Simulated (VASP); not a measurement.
A run of VASP 6.6.1:

Contents of INCAR:

```
  ALGO = Normal
  EDIFF = 1E-6
  ENCUT = 520
  GGA = PS
  ISIF = 2
  ISMEAR = 0
  LASPH = True
  LCHARG = False
  LREAL = False
  LWAVE = False
  NBANDS = 30
  NELM = 100
  PREC = Accurate
  SIGMA = 0.1
```

KPOINTS

```
k-points
0
Gamma
  10 10 4
```

File POSCAR:

```
In2Se3
1.0
    3.9465360099      0.0008449927     -0.0020912154
    1.9724060065      3.4184425673     -0.0042235803
    0.0111337104      0.0190148281      9.5557863994
In Se
2 3
Direct
    0.3333473879      0.3339222452      0.8066764505
    0.6666526121      0.6660777548      0.1933235495
    0.0000000000      0.0000000000      0.0000000000
    0.3333110337      0.3322996435      0.3335001811
    0.6666889663      0.6677003565      0.6664998189
```

Potentials or basis: VASP PAW PBE potentials, release 64 (In_d, Se).

Command:

```bash
$ cat potpaw_PBE.64/In_d/POTCAR potpaw_PBE.64/Se/POTCAR > POTCAR
$ mpirun -np 1 vasp_std > vasp.out
```

Hardware: 1 thread of Intel(R) Xeon(R) Platinum 8488C (Sapphire Rapids) (shared host).

Question: How long does it take, and how much memory?

Answer: Run time: 8.4 min on 1 thread of Intel(R) Xeon(R) Platinum 8488C (Sapphire Rapids) (shared host), peak memory 0.73 GiB. Counts: scf iterations 14, k points 204.
